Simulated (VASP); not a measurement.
# Te2Mo (P4_2/mnm) in VASP: a series of runs, part 2 of 2

VASP 6.6.1.

### Step 5. Single point, PBE

File INCAR:

```
SYSTEM = Te2Mo
PREC = Accurate ; ENCUT = 520
EDIFF = 1E-7 ; ISMEAR = 1
SIGMA = 0.05 ; LREAL = .FALSE.
LASPH = .TRUE. ; NELM = 60
ALGO = Normal ; ISIF = 2
LWAVE = .FALSE. ; LCHARG = .TRUE.
GGA = PE ; LELF = .TRUE.
LVHAR = .TRUE. ; NBANDS = 35
```

File KPOINTS:

```
Automatic mesh
0
G
  4 4 6
  0 0 0
```

File POSCAR:

```
Te2Mo
1.0
    6.6419834218      0.0000000000      0.0000000000
    0.0000000000      6.6419834218      0.0000000000
    0.0000000000      0.0000000000      3.6274815994
Mo Te
2 4
Direct
    0.0000000000      0.0000000000      0.0000000000
    0.5000000000      0.5000000000      0.5000000000
    0.2863161999      0.2863161999      0.0000000000
    0.2136838001      0.7863161999      0.5000000000
    0.7863161999      0.2136838001      0.5000000000
    0.7136838001      0.7136838001      0.0000000000
```

Potentials or basis: VASP PAW PBE potentials, release 64 (Mo_sv, Te).

The run is started by

```sh
$ cat potpaw_PBE.64/Mo_sv/POTCAR potpaw_PBE.64/Te/POTCAR > POTCAR
$ mpirun -np 1 vasp_std > vasp.out
```

OUTCAR:

```text
SYSTEM = Te2Mo
   PREC = Accurate
   ENCUT = 520
   EDIFF = 1E-7
   ISMEAR = 1
   LREAL = .FALSE.
   LASPH = .TRUE.
   NELM = 60
   ISIF = 2
   GGA = PE

 ion  position               nearest neighbor table
   1  0.000  0.000  0.000-   3 2.69   6 2.69   5 2.71   4 2.71   4 2.71   5 2.71
   2  0.500  0.500  0.500-   4 2.69   5 2.69   3 2.71   6 2.71   3 2.71   6 2.71
   3  0.286  0.286  0.000-   1 2.69   2 2.71   2 2.71
   4  0.214  0.786  0.500-   2 2.69   1 2.71   1 2.71
   5  0.786  0.214  0.500-   2 2.69   1 2.71   1 2.71
   6  0.714  0.714  0.000-   1 2.69   2 2.71   2 2.71

  LATTYP: Found a simple tetragonal cell.
 ALAT       =     6.6419834218
 C/A-ratio  =     0.5461443321

  Lattice vectors:

 A1 = (   6.6419834218,   0.0000000000,   0.0000000000)
 A2 = (   0.0000000000,   6.6419834218,   0.0000000000)
 A3 = (   0.0000000000,   0.0000000000,   3.6274815994)

Analysis of symmetry for initial positions (statically):
=====================================================================
 Subroutine PRICEL returns:
 Original cell was already a primitive cell.

 Routine SETGRP: Setting up the symmetry group for a
[... 182 lines left out ...]
 fundamental gap:      0.0149749588
 Fermi energy:         7.7225492116

 k-point     1 :       0.0000    0.0000    0.0000
  band No.  band energies     occupation
      1     -53.5632      2.00000
      2     -53.5631      2.00000
      3     -27.7436      2.00000
      4     -27.7436      2.00000
      5     -27.6686      2.00000
      6     -27.6686      2.00000
[... 901 lines left out ...]
     34      10.9387      0.00000
     35      11.1688      0.00000

------------------------ aborting loop because EDIFF is reached ----------------------------------------

  FORCE on cell =-STRESS in cart. coord.  units (eV):
  Direction    XX          YY          ZZ          XY          YZ          ZX
  --------------------------------------------------------------------------------------
  -------------------------------------------------------------------------------------
  Total        0.8847252      0.8847252      0.4537146      0.0000000      0.0000000      0.0000000
  in kB        8.8576433      8.8576433      4.5424752      0.0000000      0.0000000      0.0000000
  external PRESSURE =       7.4192539 kB  Pullay stress =       0.0000000 kB

 VOLUME and BASIS-vectors are now :
 -----------------------------------------------------------------------------
  energy-cutoff  :      520.00
  volume of cell :      160.03
      direct lattice vectors                 reciprocal lattice vectors
     6.641983422  0.000000000  0.000000000     0.150557437  0.000000000  0.000000000
     0.000000000  6.641983422  0.000000000     0.000000000  0.150557437  0.000000000
     0.000000000  0.000000000  3.627481599     0.000000000  0.000000000  0.275673349

 POSITION                                       TOTAL-FORCE (eV/Angst)
 -----------------------------------------------------------------------------------
      0.00000      0.00000      0.00000         0.000000      0.000000      0.000000
      3.32099      3.32099      1.81374         0.000000      0.000000      0.000000
      1.90171      1.90171      0.00000        -0.016138     -0.016138     -0.000000
      1.41928      5.22270      1.81374         0.016138     -0.016138      0.000000
      5.22270      1.41928      1.81374        -0.016138      0.016138      0.000000
      4.74028      4.74028      0.00000         0.016138      0.016138      0.000000
 -----------------------------------------------------------------------------------
    total drift:                                0.000000     -0.000000      0.000000

  FREE ENERGIE OF THE ION-ELECTRON SYSTEM (eV)
  ---------------------------------------------------
  free  energy   TOTEN  =       -33.8419151596 eV

  energy  without entropy=      -33.8404245987  energy(sigma->0) =      -33.84141831
```

Wall time 1.7 min (1 thread of AMD EPYC 9755, shared host); peak memory 0.27 GiB.

Results:

| Item | Value |
| --- | --- |
| Free energy | -33.8419 eV |
| Pressure | 0.7 GPa |
| Largest force | 0.023 eV/Å |
| Band gap on the k mesh | zero (bands 26 and 27 overlap by 0.67 eV) |

Forces on the atoms (eV/Å):
```
Mo   0.000  0.000  0.000
Mo   0.000  0.000  0.000
Te  -0.016 -0.016  0.000
Te   0.016 -0.016  0.000
Te  -0.016  0.016  0.000
Te   0.016  0.016  0.000
```

Levels at points of the mesh, in eV from the Fermi level:
```csv
k point,band 23,band 24,band 25,band 26,band 27,band 28,band 29,band 30
"(0.00, 0.00, 0.00)",-1.06,-0.60,-0.60,-0.06,-0.06,0.85,0.89,0.92
"(0.50, 0.00, 0.00)",-1.31,-1.31,-0.47,-0.47,0.44,0.44,0.81,0.81
"(0.50, 0.50, 0.00)",-1.82,-1.82,-0.60,-0.60,-0.16,-0.16,1.32,1.32
"(0.00, 0.00, 0.50)",-2.39,-2.39,0.05,0.05,0.67,0.67,0.84,0.84
"(0.50, 0.00, 0.50)",-1.45,-1.45,-1.25,-1.25,0.55,0.55,1.03,1.03
"(0.50, 0.50, 0.50)",-1.35,-1.35,-0.05,-0.05,0.00,0.00,0.59,0.59
```

Caveat: the structure was generated, so it needn't be the stable form of Te2Mo; spin-orbit coupling is left out, which moves the levels of the heavy elements.

### Step 6. Single point, r2SCAN

POSCAR is that of step 5.

File INCAR.step1:

```
SYSTEM = Te2Mo
PREC     = Accurate       ! precision mode
ENCUT    = 520            ! plane-wave cutoff, eV
ISMEAR   = -1             ! smearing method
SIGMA    = 0.02           ! smearing width, eV
LREAL    = .FALSE.        ! projectors in reciprocal space
LASPH    = .TRUE.         ! aspherical terms in the spheres
NELM     = 100            ! most SCF steps
NBANDS   = 35             ! bands
GGA      = PE             ! functional
ALGO     = Normal         ! electronic algorithm
EDIFF    = 1E-4           ! SCF threshold, eV
LWAVE    = .TRUE.         ! write WAVECAR
LCHARG   = .FALSE.        ! write CHGCAR
```

File INCAR.step2:

```
SYSTEM = Te2Mo
PREC     = Accurate       ! precision mode
ENCUT    = 520            ! plane-wave cutoff, eV
EDIFF    = 1E-6           ! SCF threshold, eV
ISMEAR   = -1             ! smearing method
SIGMA    = 0.02           ! smearing width, eV
LREAL    = .FALSE.        ! projectors in reciprocal space
LASPH    = .TRUE.         ! aspherical terms in the spheres
NELM     = 100            ! most SCF steps
ALGO     = Normal         ! electronic algorithm
ISIF     = 2              ! what is computed and relaxed
LWAVE    = .FALSE.        ! write WAVECAR
LCHARG   = .TRUE.         ! write CHGCAR
METAGGA  = R2SCAN         ! meta-GGA
LMIXTAU  = .TRUE.       
LELF     = .TRUE.         ! ELF
LVHAR    = .TRUE.       
NBANDS   = 35             ! bands
ISTART   = 1
```

File KPOINTS:

```
regular mesh
0
G
  4 4 6
  0 0 0
```

Potentials or basis: VASP PAW PBE potentials, release 64 (Mo_sv, Te).

The run is started by

```sh
$ cat potpaw_PBE.64/Mo_sv/POTCAR potpaw_PBE.64/Te/POTCAR > POTCAR
$ cp INCAR.step1 INCAR
$ mpirun -np 1 vasp_std > vasp.out
$ cp INCAR.step2 INCAR
$ mpirun -np 1 vasp_std > vasp.out
```

Run time: 6.3 min. Hardware: 1 thread of AMD EPYC 9755, shared host; peak memory 0.3 GiB.

It converged, with:

```
Free energy            : -153.4187 eV
Pressure               : 0.0 GPa
Largest force          : 0.008 eV/Å
Band gap on the k mesh : zero (bands 26 and 27 overlap by 0.62 eV)
```

Forces in eV/Å, atoms in the order of the input:
```
Mo   0.000  0.000  0.000
Mo   0.000  0.000  0.000
Te  -0.006 -0.006  0.000
Te   0.006 -0.006  0.000
Te  -0.006  0.006  0.000
Te   0.006  0.006  0.000
```

Levels at points of the mesh, in eV from the Fermi level:
| k point | band 23 | band 24 | band 25 | band 26 | band 27 | band 28 | band 29 | band 30 |
| --- | --- | --- | --- | --- | --- | --- | --- | --- |
| (0.00, 0.00, 0.00) | -1.18 | -0.71 | -0.71 | -0.13 | -0.13 | 0.92 | 0.93 | 0.96 |
| (0.50, 0.00, 0.00) | -1.45 | -1.45 | -0.51 | -0.51 | 0.51 | 0.51 | 0.78 | 0.78 |
| (0.50, 0.50, 0.00) | -1.88 | -1.88 | -0.70 | -0.70 | -0.23 | -0.23 | 1.40 | 1.40 |
| (0.00, 0.00, 0.50) | -2.57 | -2.57 | 0.07 | 0.07 | 0.78 | 0.78 | 0.82 | 0.82 |
| (0.50, 0.00, 0.50) | -1.50 | -1.50 | -1.36 | -1.36 | 0.66 | 0.66 | 1.07 | 1.07 |
| (0.50, 0.50, 0.50) | -1.48 | -1.48 | -0.07 | -0.07 | 0.01 | 0.01 | 0.69 | 0.69 |

Caveat: the structure was generated, so it needn't be the stable form of Te2Mo; the PAW data sets were made with another functional, which shifts forces and pressure a little; spin-orbit coupling is left out, which moves the levels of the heavy elements.

### Step 7. Summary

```csv
level,k mesh,smearing,gap on the mesh (eV),pressure (GPa),largest force (eV/Å)
PBE,4 × 4 × 6,fermi-dirac 0.02 eV,none,0.8,0.02
PBE,4 × 4 × 6,fermi-dirac 0.001 eV,none,0.7,0.01
PBE,"4 × 4 × 6, shifted",fermi-dirac 0.02 eV,none,0.8,0.12
PBE,4 × 4 × 6,methfessel-paxton 0.05 eV,none,0.7,0.02
r2SCAN,4 × 4 × 6,fermi-dirac 0.02 eV,none,0.0,0.01
```

Alike in all rows: task single point; potentials or basis VASP PAW PBE potentials, release 64 (Mo_sv, Te); no spin polarisation; cell as given; cutoff (eV) 520.

The pressure there spans 0.0 GPa (r2SCAN) to 0.8 GPa (PBE); a positive pressure means that this level wants a larger cell, a negative one a smaller.

Caveats: the structure was generated, so it needn't be the stable form of Te2Mo; spin-orbit coupling is left out, which moves the levels of the heavy elements; the PAW data sets were made with another functional, which shifts forces and pressure a little (at least some runs).

Absolute energies hang on the potentials; compare differences alone.

The gap in the log of VASP goes by the Fermi energy; the results here count the filled bands.